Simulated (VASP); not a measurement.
# AgAu (R-3m) in VASP: single point with LDA

Aim: the single point of AgAu with LDA.

All numbers are computed with VASP 6.6.1; they aren't measurements. Logs are shortened: lines on timing, memory, paths and dates and some standing lists are left out, and cuts for length are marked.

## Step 1: The cell of the first run

Symmetry: R-3m, No. 166, trigonal system. The conventional cell has a = 2.459 Å, b = 2.459 Å, c = 11.970 Å, α = 90.00°, β = 90.00°, γ = 120.00°. Ag (site symmetry -3m) has 6 Au at 2.45 Å and 6 Ag at 2.46 Å within 3.2 Å. Au (site symmetry -3m) has 6 Ag at 2.45 Å and 6 Au at 2.46 Å within 3.2 Å.

## Step 2: Single point, LDA

Contents of INCAR:

```
  PREC = Accurate
  ENCUT = 500
  EDIFF = 1E-6
  ISMEAR = -4
  SIGMA = 0.1
  LREAL = False
  LASPH = True
  NELM = 120
  ALGO = Normal
  ISIF = 2
  LWAVE = False
  LCHARG = True
  LELF = True
  LVHAR = True
  NBANDS = 18
  GGA_COMPAT = False
```

Contents of KPOINTS:

```
regular mesh
0
Gamma
  14 14 14
```

Contents of POSCAR:

```
AgAu
1.0
    1.2293772197      0.7097812687      3.9899772133
   -1.2293772197      0.7097812687      3.9899772133
    0.0000000000     -1.4195625374      3.9899772133
Ag Au
1 1
Direct
    0.0000000000      0.0000000000      0.0000000000
    0.5000000000      0.5000000000      0.5000000000
```

Potentials or basis: VASP PAW LDA potentials, release 64 (Ag, Au).

On the command line:

```
$ cat potpaw_LDA.64/Ag/POTCAR potpaw_LDA.64/Au/POTCAR > POTCAR
$ mpirun -np 1 vasp_std > vasp.out
```

OUTCAR:

```text
PREC = Accurate
   ENCUT = 500
   EDIFF = 1E-6
   ISMEAR = -4
   LREAL = False
   LASPH = True
   NELM = 120
   ISIF = 2

 ion  position               nearest neighbor table
   1  0.000  0.000  0.000-   2 2.45   2 2.45   2 2.45   2 2.45   2 2.45   2 2.45   2 3.47   2 3.47
                             2 3.47
   2  0.500  0.500  0.500-   1 2.45   1 2.45   1 2.45   1 2.45   1 2.45   1 2.45   1 3.47   1 3.47
                             1 3.47

  LATTYP: Found a trigonal (rhomboedric) cell.
 ALAT       =     4.2349824038
 COS(alpha) =     0.8314622864

  Lattice vectors:

 A1 = (   1.2293772197,   0.7097812687,   3.9899772133)
 A2 = (  -1.2293772197,   0.7097812687,   3.9899772133)
 A3 = (   0.0000000000,  -1.4195625374,   3.9899772133)

Analysis of symmetry for initial positions (statically):
=====================================================================
 Subroutine PRICEL returns:
 Original cell was already a primitive cell.

 Routine SETGRP: Setting up the symmetry group for a
 trigonal (rhombohedral) supercell.

 Subroutine GETGRP returns: Found 12 space group operations
 (whereof 12 operations were pure point group operations)
 out of a pool of 12 trial point group operations.

The static configuration has the point symmetry D_3d.

Analysis of symmetry for dynamics (positions and initial velocities):
=====================================================================
 Subroutine PRICEL returns:
 Original cell was already a primitive cell.

 Routine SETGRP: Setting up the symmetry group for a
 trigonal (rhombohedral) supercell.

 Subroutine GETGRP returns: Found 12 space group operations
 (whereof 12 operations were pure point group operations)
 out of a pool of 12 trial point group operations.

The dynamic configuration has the point symmetry D_3d.

 Subroutine INISYM returns: Found 12 space group operations
 (whereof 12 operations are pure point group operations),
 and found     1 'primitive' translations

----------------------------------------------------------------------------------------

                                     Primitive cell

  volume of cell :      20.8897

  direct lattice vectors                    reciprocal lattice vectors
     1.229377220  0.709781269  3.989977213     0.406709993  0.234814124  0.083542666
    -1.229377220  0.709781269  3.989977213    -0.406709993  0.234814124  0.083542666
     0.000000000 -1.419562537  3.989977213     0.000000000 -0.469628248  0.083542666

  length of vectors
     4.234982404  4.234982404  4.234982404     0.477001119  0.477001119  0.477001119

  position of ions in fractional coordinates (direct lattice)
     0.000000000  0.000000000  0.000000000
     0.500000000  0.500000000  0.500000000

  ion indices of the primitive-cell ions
   primitive index   ion index
                 1           1
                 2           2

----------------------------------------------------------------------------------------

 KPOINTS: regular mesh

Automatic generation of k-mesh.
 Grid dimensions read from file:
 generate k-points for:   14   14   14

 Generating k-lattice:

  Cartesian coordinates                     Fractional coordinates (reciprocal lattice)
     0.029050714  0.016772437  0.005967333     0.071428571  0.000000000 -0.000000000
    -0.029050714  0.016772437  0.005967333     0.000000000  0.071428571 -0.000000000
     0.000000000 -0.033544875  0.005967333    -0.000000000 -0.000000000  0.071428571

  Length of vectors
     0.034071509  0.034071509  0.034071509

  Shift w.r.t. Gamma in fractional coordinates (k-lattice)
     0.000000000  0.000000000  0.000000000

 TETIRR: Found   1372 inequivalent tetrahedra from    16464

 Subroutine IBZKPT returns following result:
 ===========================================

 Found    288 irreducible k-points:

 Following reciprocal coordinates:
            Coordinates               Weight
  0.000000  0.000000  0.000000      1.000000
  0.071429 -0.000000  0.000000      6.000000
  0.142857 -0.000000  0.000000      6.000000
  0.214286 -0.000000  0.000000      6.000000
  0.285714 -0.000000  0.000000      6.000000
  0.357143 -0.000000  0.000000      6.000000
[... 16 lines left out ...]
  0.214286  0.142857  0.000000     12.000000
  0.285714  0.142857  0.000000     12.000000
 [... further k-points ...]
   k-points           NKPTS =    288   k-points in BZ     NKDIM =    288   number of bands    NBANDS=     18
   number of dos      NEDOS =    301   number of ions     NIONS =      2
   total plane-waves  NPLWV =  32768
   dimension x,y,z NGX =    32 NGY =   32 NGZ =   32
   dimension x,y,z NGXF=    64 NGYF=   64 NGZF=   64
   ions per type =               1   1
   NGX,Y,Z   is equivalent  to a cutoff of  12.56, 12.56, 12.56 a.u.
   NGXF,Y,Z  is equivalent  to a cutoff of  25.12, 25.12, 25.12 a.u.
 SYSTEM =  unknown system
   PREC   = accura    normal or accurate (medium, high low for compatibility)
   ISTART =      0    job   : 0-new  1-cont  2-samecut
   ICHARG =      2    charge: 1-file 2-atom 10-const
   ISPIN  =      1    spin polarized calculation?
   LNONCOLLINEAR =      F non collinear calculations
   LSORBIT =      F    spin-orbit coupling
   LASPH  =      T    aspherical Exc in radial PAW
   ENCUT  =  500.0 eV  36.75 Ry    6.06 a.u.   7.72  7.72  7.72*2*pi/ulx,y,z
   NELM   =    120;   NELMIN=  2; NELMDL= -5     # of ELM steps
   EDIFF  = 0.1E-05   stopping-criterion for ELM
   LREAL  =      F    real-space projection
   EDIFFG = 0.1E-04   stopping-criterion for IOM
   NSW    =      0    number of steps for IOM
   IBRION =     -1    ionic relax: 0-MD 1-quasi-New 2-CG
   NFREE  =      0    steps in history (QN), initial steepest desc. (CG)
   ISIF   =      2    stress and relaxation
   ISYM   =      2    0-nonsym 1-usesym 2-fastsym
   POTIM  = 0.5000    time-step for ionic-motion
   TEBEG  =    0.0;   TEEND  =   0.0 temperature during run
   PSTRESS=    0.0 pullay stress
   NELECT =      22.0000    total number of electrons
   NUPDOWN=      -1.0000    fix difference up-down
   EMIN   =  10.00;   EMAX   =-10.00  energy-range for DOS
   EFERMI =   0.00;   METHOD = LEGACY
   ISMEAR =    -4;   SIGMA  =   0.10  broadening in eV -4-tet -1-fermi 0-gaus
   EFERMI_NEDOS =   21; number of points for ismear=-14 and -15
   IALGO  =     38    algorithm
   IMIX   =      4    mixing-type and parameters
     AMIX     =   0.40;   BMIX     =  1.00
     AMIX_MAG =   1.60;   BMIX_MAG =  1.00
  volume/ion in A,a.u.               =      10.44        70.49
  Fermi-wavevector in a.u.,A,eV,Ry     =   1.665605  3.147536 37.745813  2.774239
  Thomas-Fermi vector in A             =   2.751946
   LORBIT       =      0    0 simple, 1 ext, 2 COOP (PROOUT), +10 PAW based schemes
   GGA     = CA    functional components
   LHFCALC =     F    Hartree Fock is set to
   AEXX    =    0.0000 exact exchange contribution
   IVDW    =     0    specifies the selected vdW correction
   LEPSILON=     F    determine dielectric tensor
   LRPA    =     F    only Hartree local field effects (RPA)
 non-spin polarized calculation
 Fermi weights with tetrahedron method witout Bloechl corrections
  energy-cutoff  :      500.00
  volume of cell :       20.89
 maximum number of plane-waves:       548
   NGX = 15   NGY = 15   NGZ = 15

 number of electron      22.0000002 magnetization

 Free energy of the ion-electron system (eV)
  ---------------------------------------------------
  ext. energy  EPLUGINS =         0.00000000
  ---------------------------------------------------
  free energy    TOTEN  =        -2.43442092 eV

  energy without entropy =       -2.43442092  energy(sigma->0) =       -2.43442092

 E-fermi :  19.3537     XC(G=0): -15.8417

 val. band max:       19.5096958605   @ k =  -0.4286   0.4286   0.0000
 cond. band min:      19.2207215831   @ k =   0.5000   0.5000   0.0000
 fundamental gap:     -0.2889742773
 Fermi energy:        19.3537191251

 k-point     1 :       0.0000    0.0000    0.0000
  band No.  band energies     occupation
      1       4.1939      2.00000
      2       6.9033      2.00000
      3      10.5940      2.00000
      4      10.5940      2.00000
      5      10.8157      2.00000
      6      10.8157      2.00000
[... 10 lines left out ...]
     17      39.2503      0.00000
     18      39.8307      0.00000

 k-point     2 :       0.0714   -0.0000    0.0000
  band No.  band energies     occupation
      1       4.4533      2.00000
      2       7.0982      2.00000
      3      10.4117      2.00000
      4      10.6745      2.00000
      5      10.7695      2.00000
      6      10.9406      2.00000
[... 10 lines left out ...]
     17      39.3827      0.00000
     18      39.4429      0.00000

 k-point     3 :       0.1429   -0.0000    0.0000
  band No.  band energies     occupation
      1       5.1834      2.00000
      2       7.6311      2.00000
      3       9.9642      2.00000
      4      10.2984      2.00000
      5      11.1924      2.00000
      6      11.2970      2.00000
[... 10 lines left out ...]
     17      37.8147      0.00000
     18      39.7413      0.00000

 k-point     4 :       0.2143   -0.0000    0.0000
  band No.  band energies     occupation
      1       6.2075      2.00000
      2       8.2621      2.00000
      3       9.5712      2.00000
      4       9.8297      2.00000
      5      11.5529      2.00000
      6      11.6210      2.00000
[... 375 lines left out ...]
      4      10.4341      2.00000
      5      11.1025      2.00000
      6      11.2268      2.00000
[... 10 lines left out ...]
     17      38.7757      0.00000
     18      38.9852      0.00000

 k-point    23 :       0.2143    0.1429    0.0000
  band No.  band energies     occupation
      1       5.8909      2.00000
      2       8.0020      2.00000
      3       9.6378      2.00000
      4      10.1576      2.00000
      5      11.3118      2.00000
      6      11.4509      2.00000
[... 10 lines left out ...]
     17      36.8080      0.00000
     18      39.7129      0.00000

 k-point    24 :       0.2857    0.1429    0.0000
  band No.  band energies     occupation
      1       6.8538      2.00000
      2       8.6333      2.00000
      3       9.1982      2.00000
      4       9.7005      2.00000
      5      10.8163      2.00000
      6      11.3047      2.00000
[... 10 lines left out ...]
     17      36.3933      0.00000
     18      40.4493      0.00000

 [... further k-points ...]
[... 5 lines left out ...]
  --------------------------------------------------------------------------------------
  -------------------------------------------------------------------------------------
  Total       32.9947691     32.9947691     33.1569495      0.0000000      0.0000000      0.0000000
  in kB     2530.6047245   2530.6047243   2543.0435001      0.0000000      0.0000000      0.0000000
  external PRESSURE =    2534.7509830 kB  Pullay stress =       0.0000000 kB

 VOLUME and BASIS-vectors are now :
 -----------------------------------------------------------------------------
  energy-cutoff  :      500.00
  volume of cell :       20.89
      direct lattice vectors                 reciprocal lattice vectors
     1.229377220  0.709781269  3.989977213     0.406709993  0.234814124  0.083542666
    -1.229377220  0.709781269  3.989977213    -0.406709993  0.234814124  0.083542666
     0.000000000 -1.419562537  3.989977213     0.000000000 -0.469628248  0.083542666

 POSITION                                       TOTAL-FORCE (eV/Angst)
 -----------------------------------------------------------------------------------
      0.00000      0.00000      0.00000         0.000000      0.000000     -0.000000
      0.00000      0.00000      5.98497        -0.000000      0.000000      0.000000
 -----------------------------------------------------------------------------------
    total drift:                               -0.000000     -0.000000     -0.000000

  FREE ENERGIE OF THE ION-ELECTRON SYSTEM (eV)
  ---------------------------------------------------
  free  energy   TOTEN  =        -2.4344209228 eV

  energy  without entropy=       -2.4344209228  energy(sigma->0) =       -2.43442092
```

Wall time 100 s (1 thread of Intel Xeon 8481C, shared host); peak memory 0.25 GiB.

What came out:

```yaml
Free_energy: -2.4344 eV
Pressure: 253.5 GPa
Band_gap_on_the_k_mesh: zero (bands 11 and 12 overlap by 8.62 eV)
```

Stress tensor (GPa, compression positive):
```
253.06   0.00   0.00
  0.00 253.06   0.00
  0.00   0.00 254.30
```

Caveat: the cell stands under pressure; spin-orbit coupling is left out, which moves the levels of the heavy elements; tetrahedron occupations give inexact forces and stress in metals.
